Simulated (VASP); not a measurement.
# Ir (P6_3/mmc) in VASP: single point with PBE

Aim: the single point of Ir with PBE.

Everything below comes from runs of VASP 6.6.1. Logs are shortened: lines on timing, memory, paths and dates and some standing lists are left out, and cuts for length are marked.

**1. The cell of the first run**

The structure is hexagonal, space group P6_3/mmc (No. 194). The conventional cell has a = 2.748 Å, b = 2.748 Å, c = 4.454 Å, α = 90.00°, β = 90.00°, γ = 120.00°. Within 3.6 Å of Ir (site symmetry -6m2) lie 12 Ir at 2.73 to 2.75 Å.

**2. Single point, PBE**

INCAR

```
PREC     = Accurate       # precision mode
ENCUT    = 520            # plane-wave cutoff, eV
EDIFF    = 1E-6           # SCF threshold, eV
ISMEAR   = 0              # smearing method
SIGMA    = 0.1            # smearing width, eV
LREAL    = False          # projectors in reciprocal space
LASPH    = True           # aspherical terms in the spheres
NELM     = 80             # most SCF steps
ALGO     = Fast           # electronic algorithm
ISIF     = 2              # what is computed and relaxed
LWAVE    = False          # write WAVECAR
LCHARG   = True           # write CHGCAR
GGA      = PE             # functional
LELF     = True           # ELF
LVHAR    = True         
NBANDS   = 16             # bands
```

KPOINTS

```
Automatic mesh
0
Gamma
  18 18 10
```

POSCAR

```
Ir
1.0
    2.7481470654      0.0000000000      0.0000000000
   -1.3740735327      2.3799651720      0.0000000000
    0.0000000000      0.0000000000      4.4537136988
Ir
2
Direct
    0.3333333333      0.6666666667      0.2500000000
    0.6666666667      0.3333333333      0.7500000000
```

Potentials or basis: VASP PAW PBE potentials, release 64 (Ir).

Command:

```sh
> cat potpaw_PBE.64/Ir/POTCAR > POTCAR
> mpirun -np 1 vasp_std > vasp.out
```

OUTCAR:

```text
PREC = Accurate
   ENCUT = 520
   EDIFF = 1E-6
   ISMEAR = 0
   LREAL = False
   LASPH = True
   NELM = 80
   ISIF = 2
   GGA = PE

 ion  position               nearest neighbor table
   1  0.333  0.667  0.250-   2 2.73   2 2.73   2 2.73   2 2.73   2 2.73   2 2.73
   2  0.667  0.333  0.750-   1 2.73   1 2.73   1 2.73   1 2.73   1 2.73   1 2.73

  LATTYP: Found a hexagonal cell.
 ALAT       =     2.7481470654
 C/A-ratio  =     1.6206242216

  Lattice vectors:

 A1 = (   2.7481470654,   0.0000000000,   0.0000000000)
 A2 = (  -1.3740735327,   2.3799651720,   0.0000000000)
 A3 = (   0.0000000000,   0.0000000000,   4.4537136988)

Analysis of symmetry for initial positions (statically):
=====================================================================
 Subroutine PRICEL returns:
 Original cell was already a primitive cell.

 Routine SETGRP: Setting up the symmetry group for a
 hexagonal supercell.

 Subroutine GETGRP returns: Found 24 space group operations
 (whereof 12 operations were pure point group operations)
 out of a pool of 24 trial point group operations.

The static configuration has the point symmetry D_3d.
 The point group associated with its full space group is D_6h.

Analysis of symmetry for dynamics (positions and initial velocities):
=====================================================================
 Subroutine PRICEL returns:
 Original cell was already a primitive cell.

 Routine SETGRP: Setting up the symmetry group for a
 hexagonal supercell.

 Subroutine GETGRP returns: Found 24 space group operations
 (whereof 12 operations were pure point group operations)
 out of a pool of 24 trial point group operations.

The dynamic configuration has the point symmetry D_3d.
 The point group associated with its full space group is D_6h.

 Subroutine INISYM returns: Found 24 space group operations
 (whereof 12 operations are pure point group operations),
 and found     1 'primitive' translations

----------------------------------------------------------------------------------------

                                     Primitive cell

  volume of cell :      29.1295

  direct lattice vectors                    reciprocal lattice vectors
     2.748147065  0.000000000  0.000000000     0.363881545  0.210087108  0.000000000
    -1.374073533  2.379965172  0.000000000     0.000000000  0.420174216  0.000000000
[... 78 lines left out ...]
   ICHARG =      2    charge: 1-file 2-atom 10-const
   ISPIN  =      1    spin polarized calculation?
   LNONCOLLINEAR =      F non collinear calculations
   LSORBIT =      F    spin-orbit coupling
   LASPH  =      T    aspherical Exc in radial PAW
   ENCUT  =  520.0 eV  38.22 Ry    6.18 a.u.   5.11  5.11  8.28*2*pi/ulx,y,z
   NELM   =     80;   NELMIN=  2; NELMDL= -5     # of ELM steps
   EDIFF  = 0.1E-05   stopping-criterion for ELM
   LREAL  =      F    real-space projection
   EDIFFG = 0.1E-04   stopping-criterion for IOM
   NSW    =      0    number of steps for IOM
   IBRION =     -1    ionic relax: 0-MD 1-quasi-New 2-CG
   NFREE  =      0    steps in history (QN), initial steepest desc. (CG)
   ISIF   =      2    stress and relaxation
   ISYM   =      2    0-nonsym 1-usesym 2-fastsym
   POTIM  = 0.5000    time-step for ionic-motion
   TEBEG  =    0.0;   TEEND  =   0.0 temperature during run
   PSTRESS=    0.0 pullay stress
   NELECT =      18.0000    total number of electrons
   NUPDOWN=      -1.0000    fix difference up-down
   EMIN   =  10.00;   EMAX   =-10.00  energy-range for DOS
   EFERMI =   0.00;   METHOD = LEGACY
   ISMEAR =     0;   SIGMA  =   0.10  broadening in eV -4-tet -1-fermi 0-gaus
   EFERMI_NEDOS =   21; number of points for ismear=-14 and -15
   IALGO  =     68    algorithm
   IMIX   =      4    mixing-type and parameters
     AMIX     =   0.40;   BMIX     =  1.00
     AMIX_MAG =   1.60;   BMIX_MAG =  1.00
  volume/ion in A,a.u.               =      14.56        98.29
  Fermi-wavevector in a.u.,A,eV,Ry     =   1.394402  2.635038 26.454588  1.944357
  Thomas-Fermi vector in A             =   2.517955
   LORBIT       =      0    0 simple, 1 ext, 2 COOP (PROOUT), +10 PAW based schemes
   GGA     = PE    functional components
   LHFCALC =     F    Hartree Fock is set to
   AEXX    =    0.0000 exact exchange contribution
   IVDW    =     0    specifies the selected vdW correction
   LEPSILON=     F    determine dielectric tensor
   LRPA    =     F    only Hartree local field effects (RPA)
 non-spin polarized calculation
 RMM-DIIS sequential band-by-band and
 Gauss-broadening in eV      SIGMA  =   0.10
  energy-cutoff  :      520.00
  volume of cell :       29.13
 maximum number of plane-waves:       798
   NGX = 11   NGY = 11   NGZ = 17

 number of electron      18.0000000 magnetization

 Free energy of the ion-electron system (eV)
  ---------------------------------------------------
  ext. energy  EPLUGINS =         0.00000000
  ---------------------------------------------------
  free energy    TOTEN  =       -17.55870105 eV

  energy without entropy =      -17.54809719  energy(sigma->0) =      -17.55339912

 E-fermi :  10.0320     XC(G=0): -13.8150

 val. band max:       10.0280367873   @ k =   0.3889   0.0000   0.0000
 cond. band min:      10.0425627932   @ k =   0.3333   0.0000   0.4000
 fundamental gap:      0.0145260058
 Fermi energy:        10.0319718639

 k-point     1 :       0.0000    0.0000    0.0000
  band No.  band energies     occupation
      1      -0.9005      2.00000
      2       2.1358      2.00000
      3       6.2441      2.00000
      4       6.3397      2.00000
      5       6.3397      2.00000
      6       6.9701      2.00000
[... 433 lines left out ...]
      3       3.5000      2.00000
      4       5.9525      2.00000
      5       6.1110      2.00000
      6       6.5896      2.00000
[... 8 lines left out ...]
     15      20.3875      0.00000
     16      23.0830      0.00000

 [... further k-points ...]
[... 5 lines left out ...]
  --------------------------------------------------------------------------------------
  -------------------------------------------------------------------------------------
  Total        0.0791797      0.0791797      0.0761632      0.0000000      0.0000000      0.0000000
  in kB        4.3550366      4.3550366      4.1891199      0.0000000      0.0000000      0.0000000
  external PRESSURE =       4.2997310 kB  Pullay stress =       0.0000000 kB

 VOLUME and BASIS-vectors are now :
 -----------------------------------------------------------------------------
  energy-cutoff  :      520.00
  volume of cell :       29.13
      direct lattice vectors                 reciprocal lattice vectors
     2.748147065  0.000000000  0.000000000     0.363881545  0.210087108  0.000000000
    -1.374073533  2.379965172  0.000000000     0.000000000  0.420174216  0.000000000
     0.000000000  0.000000000  4.453713699     0.000000000  0.000000000  0.224531721

 POSITION                                       TOTAL-FORCE (eV/Angst)
 -----------------------------------------------------------------------------------
     -0.00000      1.58664      1.11343        -0.000000      0.000000      0.000000
      1.37407      0.79332      3.34029         0.000000     -0.000000      0.000000
 -----------------------------------------------------------------------------------
    total drift:                               -0.000000      0.000000     -0.000000

  FREE ENERGIE OF THE ION-ELECTRON SYSTEM (eV)
  ---------------------------------------------------
  free  energy   TOTEN  =       -17.5587010549 eV

  energy  without entropy=      -17.5480971926  energy(sigma->0) =      -17.55339912
```

OSZICAR:

```text
N       E                     dE             d eps       ncg     rms          rms(c)
DAV:   1     0.141410052258E+03    0.14141E+03   -0.84097E+03  7112   0.113E+03
DAV:   2    -0.149219147294E+02   -0.15633E+03   -0.14106E+03  7112   0.306E+02
DAV:   3    -0.186247918944E+02   -0.37029E+01   -0.36457E+01  9816   0.555E+01
DAV:   4    -0.186645060303E+02   -0.39714E-01   -0.39706E-01  8024   0.494E+00
DAV:   5    -0.186656022802E+02   -0.10962E-02   -0.10962E-02  9968   0.851E-01    0.204E+01
RMM:   6    -0.177282924534E+02    0.93731E+00   -0.10606E+00  7149   0.114E+01    0.814E+00
RMM:   7    -0.175640795577E+02    0.16421E+00   -0.55489E-01  7399   0.581E+00    0.217E+00
RMM:   8    -0.175666948665E+02   -0.26153E-02   -0.68855E-02  8277   0.274E+00    0.182E+00
RMM:   9    -0.175650920692E+02    0.16028E-02   -0.13721E-02  8436   0.848E-01    0.116E+00
RMM:  10    -0.175583216761E+02    0.67704E-02   -0.16474E-02  7475   0.168E+00    0.552E-01
RMM:  11    -0.175587166724E+02   -0.39500E-03   -0.98309E-04  7816   0.365E-01    0.394E-01
RMM:  12    -0.175587493745E+02   -0.32702E-04   -0.34070E-04  8592   0.120E-01    0.322E-01
RMM:  13    -0.175587361562E+02    0.13218E-04   -0.65137E-05  9837   0.521E-02    0.332E-01
RMM:  14    -0.175587494571E+02   -0.13301E-04   -0.30230E-05  7824   0.492E-02    0.181E-01
RMM:  15    -0.175587109203E+02    0.38537E-04   -0.72562E-05  8981   0.756E-02    0.571E-02
RMM:  16    -0.175587027381E+02    0.81822E-05   -0.19919E-05  8330   0.365E-02    0.255E-02
RMM:  17    -0.175587006538E+02    0.20843E-05   -0.11141E-05  7870   0.279E-02    0.417E-03
RMM:  18    -0.175587010549E+02   -0.40108E-06   -0.22000E-06  5327   0.128E-02
   1 F= -.17558701E+02 E0= -.17553399E+02  d E =-.106039E-01
```

Wall time 59 s (1 thread of AMD EPYC 9R45 (Zen 5), shared host); peak memory 0.17 GiB.

What came out:

```
Free energy            : -17.5587 eV
Pressure               : 0.4 GPa
Band gap on the k mesh : zero (band 9 reaches 10.95 eV, above the bottom of band 10 at 7.77 eV)
```

Levels at points of the mesh, in eV from the Fermi level:
```
           k point  band 5  band 6  band 7  band 8  band 9  band 10  band 11  band 12  band 13  band 14
(0.00, 0.00, 0.00)   -3.69   -3.06   -3.06   -2.30   -2.30    -0.75     0.25     0.25     6.82    14.28
(0.50, 0.00, 0.00)   -3.43   -3.34   -2.88    0.66    0.92     1.06     2.84     4.26     8.08    10.08
(0.00, 0.00, 0.50)   -3.81   -3.81   -3.81   -3.81   -0.47    -0.47    -0.47    -0.47    13.57    13.57
(0.50, 0.00, 0.50)   -2.06   -2.06   -0.93   -0.93    0.90     0.90     1.97     1.97     7.42     7.42
```

Caveat: spin-orbit coupling is left out, which moves the levels of the heavy elements.
